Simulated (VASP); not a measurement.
# Cl (Fm-3m) in VASP: further runs, part 2 of 2

VASP 6.6.1. Earlier steps stand in the parts before.

## (4) Relaxation of cell and atoms, PBEsol, target pressure 78 GPa, at which the enthalpy is minimised

File INCAR:

```
ALGO     = Normal         # electronic algorithm
EDIFF    = 1E-7           # SCF threshold, eV
EDIFFG   = -0.005         # ionic threshold
ENCUT    = 500            # plane-wave cutoff, eV
GGA      = PS             # functional
GGA_COMPAT= False        
IBRION   = 2              # ionic algorithm
ISIF     = 3              # what is computed and relaxed
ISMEAR   = -1             # smearing method
LASPH    = True           # aspherical terms in the spheres
LCHARG   = False          # write CHGCAR
LREAL    = False          # projectors in reciprocal space
LWAVE    = False          # write WAVECAR
NELM     = 120            # most SCF steps
NELMIN   = 4            
NSW      = 60             # ionic steps
PREC     = Accurate       # precision mode
PSTRESS  = 780.0        
SIGMA    = 0.05           # smearing width, eV
```

File KPOINTS:

```
k-points
0
Gamma
  18 18 18
```

File POSCAR:

```
Cl
1.0
    0.0000000000      1.7849013361      1.7849013361
    1.7849013361      0.0000000000      1.7849013361
    1.7849013361      1.7849013361      0.0000000000
Cl
1
Direct
    0.0000000000      0.0000000000      0.0000000000
```

Potentials or basis: VASP PAW PBE potentials, release 64 (Cl).

Command:

```console
$ cat potpaw_PBE.64/Cl/POTCAR > POTCAR
$ mpirun -np 1 vasp_std > vasp.out
```

OUTCAR:

```text
EDIFF = 1E-7
   EDIFFG = -0.005
   ENCUT = 500
   GGA = PS
   IBRION = 2
   ISIF = 3
   ISMEAR = -1
   LASPH = True
   LREAL = False
   NELM = 120
   NELMIN = 4
   NSW = 60
   PREC = Accurate
   PSTRESS = 780.0

 ion  position               nearest neighbor table
   1  0.000  0.000  0.000-

  LATTYP: Found a face centered cubic cell.
 ALAT       =     3.5698026722

  Lattice vectors:

 A1 = (   0.0000000000,   1.7849013361,   1.7849013361)
 A2 = (   1.7849013361,   0.0000000000,   1.7849013361)
 A3 = (   1.7849013361,   1.7849013361,   0.0000000000)

Analysis of symmetry for initial positions (statically):
=====================================================================
 Subroutine PRICEL returns:
 Original cell was already a primitive cell.

 Routine SETGRP: Setting up the symmetry group for a
 face centered cubic supercell.

 Subroutine GETGRP returns: Found 48 space group operations
 (whereof 48 operations were pure point group operations)
 out of a pool of 48 trial point group operations.

The static configuration has the point symmetry O_h .

Analysis of symmetry for dynamics (positions and initial velocities):
=====================================================================
 Subroutine PRICEL returns:
 Original cell was already a primitive cell.

 Routine SETGRP: Setting up the symmetry group for a
 face centered cubic supercell.

 Subroutine GETGRP returns: Found 48 space group operations
 (whereof 48 operations were pure point group operations)
 out of a pool of 48 trial point group operations.

The dynamic configuration has the point symmetry O_h .

 Subroutine INISYM returns: Found 48 space group operations
 (whereof 48 operations are pure point group operations),
 and found     1 'primitive' translations

----------------------------------------------------------------------------------------

                                     Primitive cell

  volume of cell :      11.3729

  direct lattice vectors                    reciprocal lattice vectors
     0.000000000  1.784901336  1.784901336    -0.280127529  0.280127529  0.280127529
     1.784901336  0.000000000  1.784901336     0.280127529 -0.280127529  0.280127529
     1.784901336  1.784901336  0.000000000     0.280127529  0.280127529 -0.280127529

  length of vectors
     2.524231677  2.524231677  2.524231677     0.485195112  0.485195112  0.485195112

  position of ions in fractional coordinates (direct lattice)
     0.000000000  0.000000000  0.000000000

  ion indices of the primitive-cell ions
   primitive index   ion index
                 1           1

----------------------------------------------------------------------------------------

 KPOINTS: k-points

Automatic generation of k-mesh.
 Grid dimensions read from file:
 generate k-points for:   18   18   18

 Generating k-lattice:

  Cartesian coordinates                     Fractional coordinates (reciprocal lattice)
    -0.015562640  0.015562640  0.015562640     0.055555556  0.000000000  0.000000000
     0.015562640 -0.015562640  0.015562640     0.000000000  0.055555556  0.000000000
     0.015562640  0.015562640 -0.015562640     0.000000000  0.000000000  0.055555556

  Length of vectors
     0.026955284  0.026955284  0.026955284

  Shift w.r.t. Gamma in fractional coordinates (k-lattice)
     0.000000000  0.000000000  0.000000000

 Subroutine IBZKPT returns following result:
 ===========================================

 Found    195 irreducible k-points:

 Following reciprocal coordinates:
            Coordinates               Weight
  0.000000  0.000000  0.000000      1.000000
  0.055556  0.000000  0.000000      8.000000
  0.111111  0.000000  0.000000      8.000000
  0.166667  0.000000  0.000000      8.000000
  0.222222  0.000000  0.000000      8.000000
  0.277778  0.000000  0.000000      8.000000
[... 16 lines left out ...]
 -0.277778  0.055556  0.000000     24.000000
 -0.222222  0.055556  0.000000     24.000000
 [... further k-points ...]
   k-points           NKPTS =    195   k-points in BZ     NKDIM =    195   number of bands    NBANDS=      7
   number of dos      NEDOS =    301   number of ions     NIONS =      1
   total plane-waves  NPLWV =   5832
   dimension x,y,z NGX =    18 NGY =   18 NGZ =   18
   dimension x,y,z NGXF=    36 NGYF=   36 NGZF=   36
   ions per type =               1
   NGX,Y,Z   is equivalent  to a cutoff of  11.85, 11.85, 11.85 a.u.
   NGXF,Y,Z  is equivalent  to a cutoff of  23.71, 23.71, 23.71 a.u.
 SYSTEM =  unknown system
   PREC   = accura    normal or accurate (medium, high low for compatibility)
   ISTART =      0    job   : 0-new  1-cont  2-samecut
   ICHARG =      2    charge: 1-file 2-atom 10-const
   ISPIN  =      1    spin polarized calculation?
   LNONCOLLINEAR =      F non collinear calculations
   LSORBIT =      F    spin-orbit coupling
   LASPH  =      T    aspherical Exc in radial PAW
   ENCUT  =  500.0 eV  36.75 Ry    6.06 a.u.   4.60  4.60  4.60*2*pi/ulx,y,z
   NELM   =    120;   NELMIN=  4; NELMDL= -5     # of ELM steps
   EDIFF  = 0.1E-06   stopping-criterion for ELM
   LREAL  =      F    real-space projection
   EDIFFG = -.5E-02   stopping-criterion for IOM
   NSW    =     60    number of steps for IOM
   IBRION =      2    ionic relax: 0-MD 1-quasi-New 2-CG
   NFREE  =      1    steps in history (QN), initial steepest desc. (CG)
   ISIF   =      3    stress and relaxation
   ISYM   =      2    0-nonsym 1-usesym 2-fastsym
   POTIM  = 0.5000    time-step for ionic-motion
   TEBEG  =    0.0;   TEEND  =   0.0 temperature during run
   PSTRESS=  780.0 pullay stress
   NELECT =       7.0000    total number of electrons
   NUPDOWN=      -1.0000    fix difference up-down
   EMIN   =  10.00;   EMAX   =-10.00  energy-range for DOS
   EFERMI =   0.00;   METHOD = LEGACY
   ISMEAR =    -1;   SIGMA  =   0.05  broadening in eV -4-tet -1-fermi 0-gaus
   EFERMI_NEDOS =   21; number of points for ismear=-14 and -15
   IALGO  =     38    algorithm
   IMIX   =      4    mixing-type and parameters
     AMIX     =   0.40;   BMIX     =  1.00
     AMIX_MAG =   1.60;   BMIX_MAG =  1.00
  volume/ion in A,a.u.               =      11.37        76.75
  Fermi-wavevector in a.u.,A,eV,Ry     =   1.392569  2.631573 26.385065  1.939248
  Thomas-Fermi vector in A             =   2.516299
   LORBIT       =      0    0 simple, 1 ext, 2 COOP (PROOUT), +10 PAW based schemes
   GGA     = PS    functional components
   LHFCALC =     F    Hartree Fock is set to
   AEXX    =    0.0000 exact exchange contribution
   IVDW    =     0    specifies the selected vdW correction
   LEPSILON=     F    determine dielectric tensor
   LRPA    =     F    only Hartree local field effects (RPA)
 conjugate gradient relaxation of ions
 non-spin polarized calculation
  energy-cutoff  :      500.00
  volume of cell :       11.37
 maximum number of plane-waves:       302
   NGX =  9   NGY =  9   NGZ =  9

 number of electron       6.9999999 magnetization

 Free energy of the ion-electron system (eV)
  ---------------------------------------------------
  ext. energy  EPLUGINS =         0.00000000
  ---------------------------------------------------
  free energy    TOTEN  =        -0.04643953 eV

  energy without entropy =       -0.04125500  energy(sigma->0) =       -0.04384727

 E-fermi :  11.5366     XC(G=0): -13.0019

 val. band max:       11.5208005977   @ k =   0.3889   0.1111   0.0000
 cond. band min:      11.5370164216   @ k =  -0.1667   0.2778   0.1111
 fundamental gap:      0.0162158240
 Fermi energy:        11.5365785498

 k-point     1 :       0.0000    0.0000    0.0000
  band No.  band energies     occupation
      1     -10.3943      2.00000
      2      13.9718      0.00000
      3      13.9718      0.00000
      4      13.9718      0.00000
      5      24.8756      0.00000
      6      24.8756      0.00000
      7      24.8756      0.00000

 k-point     2 :       0.0556    0.0000    0.0000
  band No.  band energies     occupation
      1     -10.3020      2.00000
      2      13.4633      0.00000
      3      13.9011      0.00000
      4      13.9011      0.00000
      5      24.7045      0.00000
      6      25.0401      0.00000
      7      25.0401      0.00000
[... 201 lines left out ...]
 k-point    23 :      -0.2778    0.0556    0.0000
  band No.  band energies     occupation
      1      -7.7910      2.00000
      2       5.6029      2.00000
      3      12.0062      0.00017
      4      13.0509      0.00000
      5      22.8770      0.00000
      6      25.1061      0.00000
      7      25.1638      0.00000

 k-point    24 :      -0.2222    0.0556    0.0000
  band No.  band energies     occupation
      1      -8.6194      2.00000
      2       7.6197      2.00000
      3      12.2565      0.00000
      4      13.3538      0.00000
      5      23.2360      0.00000
      6      25.6303      0.00000
      7      25.8029      0.00000

 [... further k-points ...]
[... 5 lines left out ...]
  --------------------------------------------------------------------------------------
  -------------------------------------------------------------------------------------
  Total        5.5359750      5.5359750      5.5359750      0.0000000      0.0000000     -0.0000000
  in kB      779.8876816    779.8876816    779.8876816      0.0000000      0.0000000     -0.0000000
  external PRESSURE =      -0.1123184 kB  Pullay stress =     780.0000000 kB

 VOLUME and BASIS-vectors are now :
 -----------------------------------------------------------------------------
  energy-cutoff  :      500.00
  volume of cell :       11.37
      direct lattice vectors                 reciprocal lattice vectors
     0.000000000  1.784901336  1.784901336    -0.280127529  0.280127529  0.280127529
     1.784901336  0.000000000  1.784901336     0.280127529 -0.280127529  0.280127529
     1.784901336  1.784901336  0.000000000     0.280127529  0.280127529 -0.280127529

 POSITION                                       TOTAL-FORCE (eV/Angst)
 -----------------------------------------------------------------------------------
      0.00000      0.00000      0.00000         0.000000     -0.000000      0.000000
 -----------------------------------------------------------------------------------
    total drift:                                0.000000      0.000000      0.000000

  FREE ENERGIE OF THE ION-ELECTRON SYSTEM (eV)
  ---------------------------------------------------
  free  energy   TOTEN  =        -0.0464395320 eV

  energy  without entropy=       -0.0412549982  energy(sigma->0) =       -0.04384727

  enthalpy is  TOTEN    =         5.4903327217 eV   P V=        5.5367722537

 reached required accuracy - stopping structural energy minimisation
```

Run time: 10 s. Hardware: 1 thread of Intel Xeon 8481C, shared host; peak memory 0.12 GiB.

Results:

- Free energy: -0.0464 eV
- Pressure after relaxing: 78.0 GPa
- Band gap on the k mesh: zero (an odd number of electrons rules out a gap without spin polarisation)

Final structure:
```
Cl
1.0
     0.00000    1.78490    1.78490
     1.78490    0.00000    1.78490
     1.78490    1.78490    0.00000
Cl
1
Direct
  0.00000 0.00000 0.00000
```

Caveat: the cell is relaxed towards a set pressure, so the run minimises the enthalpy, not the energy; the PAW data sets were made with another functional, which shifts forces and pressure a little; an odd number of electrons without spin polarisation forces a metal; a magnetic or distorted state may lie lower.
